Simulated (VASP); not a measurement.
# EuSe2 (Imm2) in VASP: single point with PBEsol

Aim: the single point of EuSe2 with PBEsol.

All numbers are computed with VASP 6.6.1; they aren't measurements. Logs are shortened: lines on timing, memory, paths and dates and some standing lists are left out, and cuts for length are marked.

### 1 The cell of the first run

The structure is orthorhombic, space group Imm2 (No. 44). Conventional cell: a = 4.847 Å, b = 4.847 Å, c = 6.855 Å, α = 90.00°, β = 90.00°, γ = 90.00°. Within 3.8 Å of Eu (site symmetry mm2) lie 8 Se at 2.92 to 3.02 Å. Within 3.8 Å of Se (site symmetry mm2) lie 4 Eu at 2.92 to 3.02 Å and 6 Se at 3.35 to 3.51 Å. Se (site symmetry mm2) has 4 Eu at 2.97 Å and 6 Se at 3.35 to 3.51 Å within 3.9 Å.

### 2 Single point, PBEsol, collinear spin, ferromagnetic start (atom 2 (Se) moved 0.08 Å along x)

File INCAR:

```
PREC = Accurate
ENCUT = 520
EDIFF = 1E-6
ISMEAR = 0
SIGMA = 0.05
LREAL = False
LASPH = True
NELM = 150
ALGO = Normal
ISIF = 2
LWAVE = False
LCHARG = True
ISPIN = 2
MAGMOM = 7.06 0 0
LORBIT = 11
LMAXMIX = 6
GGA = PS
LELF = True
LVHAR = True
NBANDS = 26
```

File KPOINTS:

```
Automatic mesh
0
Gamma
  8 8 8
```

File POSCAR:

```
EuSe2
1.0
    0.0000000000      3.4274080756      3.4274080756
    3.4274080756      0.0000000000      3.4274080756
    3.4274080756      3.4274080756      0.0000000000
Eu Se
1 2
Direct
    0.0000000000      0.0000000000      0.0000000000
    0.2383293734      0.2616706266      0.2616706266
    0.7500000000      0.7500000000      0.7500000000
```

Potentials or basis: VASP PAW PBE potentials, release 64 (Eu, Se).

Command:

```console
$ cat potpaw_PBE.64/Eu/POTCAR potpaw_PBE.64/Se/POTCAR > POTCAR
$ mpirun -np 1 vasp_std > vasp.out
```

OUTCAR:

```text
PREC = Accurate
   ENCUT = 520
   EDIFF = 1E-6
   ISMEAR = 0
   LREAL = False
   LASPH = True
   NELM = 150
   ISIF = 2
   ISPIN = 2
   LORBIT = 11
   GGA = PS

 ion  position               nearest neighbor table
   1  0.000  0.000  0.000-   2 2.92   2 2.92   3 2.97   3 2.97   3 2.97   3 2.97   2 3.02   2 3.02

   2  0.238  0.262  0.262-   1 2.92   1 2.92   1 3.02   1 3.02
   3  0.750  0.750  0.750-   1 2.97   1 2.97   1 2.97   1 2.97

  LATTYP: Found a face centered cubic cell.
 ALAT       =     6.8548161512

  Lattice vectors:

 A1 = (   0.0000000000,   3.4274080756,   3.4274080756)
 A2 = (   3.4274080756,   0.0000000000,   3.4274080756)
 A3 = (   3.4274080756,   3.4274080756,   0.0000000000)

Analysis of symmetry for initial positions (statically):
=====================================================================
 Subroutine PRICEL returns:
 Original cell was already a primitive cell.

 Routine SETGRP: Setting up the symmetry group for a
 face centered cubic supercell.

 Subroutine GETGRP returns: Found  4 space group operations
 (whereof  4 operations were pure point group operations)
 out of a pool of 48 trial point group operations.

The static configuration has the point symmetry C_2v.

Analysis of symmetry for dynamics (positions and initial velocities):
=====================================================================
 Subroutine PRICEL returns:
 Original cell was already a primitive cell.

 Routine SETGRP: Setting up the symmetry group for a
 face centered cubic supercell.

 Subroutine GETGRP returns: Found  4 space group operations
 (whereof  4 operations were pure point group operations)
 out of a pool of 48 trial point group operations.

The dynamic configuration has the point symmetry C_2v.

Analysis of structural, dynamic, and magnetic symmetry:
=====================================================================
 Subroutine PRICEL returns:
 Original cell was already a primitive cell.

 Routine SETGRP: Setting up the symmetry group for a
 face centered cubic supercell.

 Subroutine GETGRP returns: Found  4 space group operations
 (whereof  4 operations were pure point group operations)
 out of a pool of 48 trial point group operations.

The overall configuration has the point symmetry C_2v.

 Subroutine INISYM returns: Found  4 space group operations
 (whereof  4 operations are pure point group operations),
 and found     1 'primitive' translations

----------------------------------------------------------------------------------------

                                     Primitive cell

  volume of cell :      80.5244

  direct lattice vectors                    reciprocal lattice vectors
     0.000000000  3.427408076  3.427408076    -0.145882833  0.145882833  0.145882833
     3.427408076  0.000000000  3.427408076     0.145882833 -0.145882833  0.145882833
     3.427408076  3.427408076  0.000000000     0.145882833  0.145882833 -0.145882833

  length of vectors
     4.847086984  4.847086984  4.847086984     0.252676479  0.252676479  0.252676479

  position of ions in fractional coordinates (direct lattice)
     0.000000000  0.000000000  0.000000000
     0.238329373  0.261670627  0.261670627
     0.750000000  0.750000000  0.750000000

  ion indices of the primitive-cell ions
   primitive index   ion index
                 1           1
                 2           2
                 3           3

----------------------------------------------------------------------------------------

 KPOINTS: Automatic mesh

Automatic generation of k-mesh.
 Grid dimensions read from file:
 generate k-points for:    8    8    8

 Generating k-lattice:

  Cartesian coordinates                     Fractional coordinates (reciprocal lattice)
    -0.018235354  0.018235354  0.018235354     0.125000000  0.000000000  0.000000000
     0.018235354 -0.018235354  0.018235354     0.000000000  0.125000000  0.000000000
     0.018235354  0.018235354 -0.018235354     0.000000000  0.000000000  0.125000000

  Length of vectors
     0.031584560  0.031584560  0.031584560

  Shift w.r.t. Gamma in fractional coordinates (k-lattice)
     0.000000000  0.000000000  0.000000000

 Subroutine IBZKPT returns following result:
 ===========================================

 Found     95 irreducible k-points:

 Following reciprocal coordinates:
            Coordinates               Weight
  0.000000  0.000000  0.000000      1.000000
  0.125000  0.000000  0.000000      4.000000
  0.000000  0.125000  0.000000      4.000000
  0.250000  0.000000  0.000000      4.000000
  0.000000  0.250000  0.000000      4.000000
  0.375000  0.000000  0.000000      4.000000
[... 16 lines left out ...]
  0.375000 -0.125000 -0.125000      4.000000
 -0.375000  0.125000  0.000000      8.000000
 [... further k-points ...]
   k-points           NKPTS =     95   k-points in BZ     NKDIM =     95   number of bands    NBANDS=     26
   number of dos      NEDOS =    301   number of ions     NIONS =      3
   total plane-waves  NPLWV =  46656
   dimension x,y,z NGX =    36 NGY =   36 NGZ =   36
   dimension x,y,z NGXF=    72 NGYF=   72 NGZF=   72
   ions per type =               1   2
   NGX,Y,Z   is equivalent  to a cutoff of  12.35, 12.35, 12.35 a.u.
   NGXF,Y,Z  is equivalent  to a cutoff of  24.69, 24.69, 24.69 a.u.
 SYSTEM =  unknown system
   PREC   = accura    normal or accurate (medium, high low for compatibility)
   ISTART =      0    job   : 0-new  1-cont  2-samecut
   ICHARG =      2    charge: 1-file 2-atom 10-const
   ISPIN  =      2    spin polarized calculation?
   LNONCOLLINEAR =      F non collinear calculations
   LSORBIT =      F    spin-orbit coupling
   LASPH  =      T    aspherical Exc in radial PAW
   ENCUT  =  520.0 eV  38.22 Ry    6.18 a.u.   9.01  9.01  9.01*2*pi/ulx,y,z
   NELM   =    150;   NELMIN=  2; NELMDL= -5     # of ELM steps
   EDIFF  = 0.1E-05   stopping-criterion for ELM
   LREAL  =      F    real-space projection
   EDIFFG = 0.1E-04   stopping-criterion for IOM
   NSW    =      0    number of steps for IOM
   IBRION =     -1    ionic relax: 0-MD 1-quasi-New 2-CG
   NFREE  =      0    steps in history (QN), initial steepest desc. (CG)
   ISIF   =      2    stress and relaxation
   ISYM   =      2    0-nonsym 1-usesym 2-fastsym
   POTIM  = 0.5000    time-step for ionic-motion
   TEBEG  =    0.0;   TEEND  =   0.0 temperature during run
   PSTRESS=    0.0 pullay stress
   NELECT =      29.0000    total number of electrons
   NUPDOWN=      -1.0000    fix difference up-down
   EMIN   =  10.00;   EMAX   =-10.00  energy-range for DOS
   EFERMI =   0.00;   METHOD = LEGACY
   ISMEAR =     0;   SIGMA  =   0.05  broadening in eV -4-tet -1-fermi 0-gaus
   EFERMI_NEDOS =   21; number of points for ismear=-14 and -15
   IALGO  =     38    algorithm
   IMIX   =      4    mixing-type and parameters
     AMIX     =   0.40;   BMIX     =  1.00
     AMIX_MAG =   1.60;   BMIX_MAG =  1.00
  volume/ion in A,a.u.               =      26.84       181.14
  Fermi-wavevector in a.u.,A,eV,Ry     =   1.164747  2.201053 18.458155  1.356636
  Thomas-Fermi vector in A             =   2.301281
   LORBIT       =     11    0 simple, 1 ext, 2 COOP (PROOUT), +10 PAW based schemes
   GGA     = PS    functional components
   LHFCALC =     F    Hartree Fock is set to
   AEXX    =    0.0000 exact exchange contribution
   IVDW    =     0    specifies the selected vdW correction
   LEPSILON=     F    determine dielectric tensor
   LRPA    =     F    only Hartree local field effects (RPA)
 spin polarized calculation
 Gauss-broadening in eV      SIGMA  =   0.05
  energy-cutoff  :      520.00
  volume of cell :       80.52
 maximum number of plane-waves:      2200
   NGX = 17   NGY = 17   NGZ = 17

 number of electron      28.9999999 magnetization       6.2716985

 Free energy of the ion-electron system (eV)
  ---------------------------------------------------
  ext. energy  EPLUGINS =         0.00000000
  ---------------------------------------------------
  free energy    TOTEN  =       -22.85353163 eV

  energy without entropy =      -22.84582147  energy(sigma->0) =      -22.84967655

 E-fermi :   2.3692     XC(G=0):  -9.7008

 val. band max:        2.3683548228   @ k =   0.2500  -0.1250  -0.1250
 cond. band min:       2.3711901370   @ k =   0.2500  -0.1250  -0.2500
 fundamental gap:      0.0028353142
 Fermi energy:         2.3691907194

 spin component 1

 k-point     1 :       0.0000    0.0000    0.0000
  band No.  band energies     occupation
      1     -38.4973      1.00000
      2     -17.1487      1.00000
      3     -17.1333      1.00000
      4     -17.1194      1.00000
      5     -10.4892      1.00000
      6      -8.4294      1.00000
[... 18 lines left out ...]
     25       8.9579      0.00000
     26      10.1369      0.00000
[... 644 lines left out ...]
      4     -17.1440      1.00000
      5      -9.6586      1.00000
      6      -9.0916      1.00000
[... 18 lines left out ...]
     25      10.0847      0.00000
     26      10.2861      0.00000

 [... further k-points ...]

 spin component 2

 k-point     1 :       0.0000    0.0000    0.0000
  band No.  band energies     occupation
      1     -35.5989      1.00000
      2     -15.0775      1.00000
      3     -15.0543      1.00000
      4     -15.0347      1.00000
      5     -10.5457      1.00000
      6      -8.5334      1.00000
[... 18 lines left out ...]
     25       9.2669      0.00000
     26      10.9908      0.00000
[... 644 lines left out ...]
      4     -15.0715      1.00000
      5      -9.6954      1.00000
      6      -9.0928      1.00000
[... 18 lines left out ...]
     25      10.4633      0.00000
     26      10.7220      0.00000

 [... further k-points ...]
[... 5 lines left out ...]
  --------------------------------------------------------------------------------------
  -------------------------------------------------------------------------------------
  Total       -0.0059783      0.0825012      0.0825012      0.0000000     -0.3654231      0.0000000
  in kB       -0.1189493      1.6415088      1.6415088      0.0000000     -7.2707484      0.0000000
  external PRESSURE =       1.0546895 kB  Pullay stress =       0.0000000 kB

 VOLUME and BASIS-vectors are now :
 -----------------------------------------------------------------------------
  energy-cutoff  :      520.00
  volume of cell :       80.52
      direct lattice vectors                 reciprocal lattice vectors
     0.000000000  3.427408076  3.427408076    -0.145882833  0.145882833  0.145882833
     3.427408076  0.000000000  3.427408076     0.145882833 -0.145882833  0.145882833
     3.427408076  3.427408076  0.000000000     0.145882833  0.145882833 -0.145882833

 POSITION                                       TOTAL-FORCE (eV/Angst)
 -----------------------------------------------------------------------------------
      0.00000      0.00000      0.00000         0.178694     -0.000000     -0.000000
      1.79370      1.71370      1.71370        -0.289631      0.000000      0.000000
      5.14111      5.14111      5.14111         0.110937     -0.000000     -0.000000
 -----------------------------------------------------------------------------------
    total drift:                                0.000021      0.000000      0.000000

  FREE ENERGIE OF THE ION-ELECTRON SYSTEM (eV)
  ---------------------------------------------------
  free  energy   TOTEN  =       -22.8535316270 eV

  energy  without entropy=      -22.8458214698  energy(sigma->0) =      -22.84967655

 total charge

# of ion       s       p       d       f       tot
--------------------------------------------------
    1        2.039   5.709   0.452   6.414  14.613
    2        1.473   2.319   0.019   0.000   3.811
    3        1.473   2.319   0.019   0.000   3.810
--------------------------------------------------
tot          4.984  10.347   0.490   6.414  22.235

 magnetization (x)

# of ion       s       p       d       f       tot
--------------------------------------------------
    1       -0.007  -0.098   0.064   6.333   6.292
    2       -0.006  -0.086   0.002   0.000  -0.090
    3       -0.006  -0.086   0.002   0.000  -0.090
--------------------------------------------------
tot         -0.019  -0.269   0.067   6.333   6.113
```

It took 14 min on 1 thread of Intel Xeon 8481C, shared host; peak memory 0.49 GiB.

What came out:

```yaml
Free_energy: -22.8535 eV
Pressure: 0.1 GPa
Largest_force: 0.290 eV/Å
Net_moment: 6.27 μB per cell
Site_moments: Eu +6.29; Se -0.09 μB
Valence_electrons_inside_the_program's_atomic_spheres: Eu 14.61; Se 3.81
```

Forces on the atoms (eV/Å):
```
Eu   0.179  0.000  0.000
Se  -0.290  0.000  0.000
Se   0.111  0.000  0.000
```

Stress tensor (GPa, compression positive):
```
-0.01  0.00  0.00
 0.00  0.16 -0.73
 0.00 -0.73  0.16
```

Caveat: the cell differs from its parent crystal (atom 2 (Se) moved 0.08 Å along x); the PAW data sets were made with another functional, which shifts forces and pressure a little; spin-orbit coupling is left out, which moves the levels of the heavy elements; a cell with one magnetic atom can't hold antiferromagnetic order, which such compounds often take; semilocal functionals describe open f shells poorly, which spoils levels, moments and volumes.
